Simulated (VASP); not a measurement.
Input of a VASP 6.6.1 run:

INCAR

```
ALGO = Normal
EDIFF = 1E-6
ENCUT = 500
GGA = PE
GGA_COMPAT = False
ISIF = 2
ISMEAR = 0
LASPH = True
LCHARG = False
LREAL = False
LWAVE = False
NBANDS = 28
NELM = 120
PREC = Accurate
SIGMA = 0.1
```

Contents of KPOINTS:

```
k-points
0
Gamma
  6 6 4
```

POSCAR

```
Ta2Al5
1.0
    4.7456816536     -1.9149102147      0.0000000000
    4.7456816536      1.9149102147      0.0000000000
   -0.7242824779      0.0000000000      6.2691431527
Ta Al
2 5
Direct
    0.4339086227      0.4339086227      0.2819848996
    0.5660913773      0.5660913773      0.7180151004
    0.8537592642      0.8537592642      0.5757270286
    0.7178582967      0.7178582967      0.1439693162
    0.1462407358      0.1462407358      0.4242729714
    0.2821417033      0.2821417033      0.8560306838
    0.0000000000      0.0000000000      0.0000000000
```

Potentials or basis: VASP PAW PBE potentials, release 64 (Ta_pv, Al).

Run with:

```console
$ cat potpaw_PBE.64/Ta_pv/POTCAR potpaw_PBE.64/Al/POTCAR > POTCAR
$ mpirun -np 1 vasp_std > vasp.out
```

(1) Estimate the band gap on the k mesh.

(2) Estimate the pressure.

## Answers

(1) zero (an odd number of electrons rules out a gap without spin polarisation).

(2) -0.2 GPa.

Caveat: spin-orbit coupling is left out, which moves the levels of the heavy elements.

Time and hardware: the PBE single point behind this (7 atoms in its input) took 2.2 min on one MPI rank of Intel Xeon 8481C. The host was shared, so the time is rough.
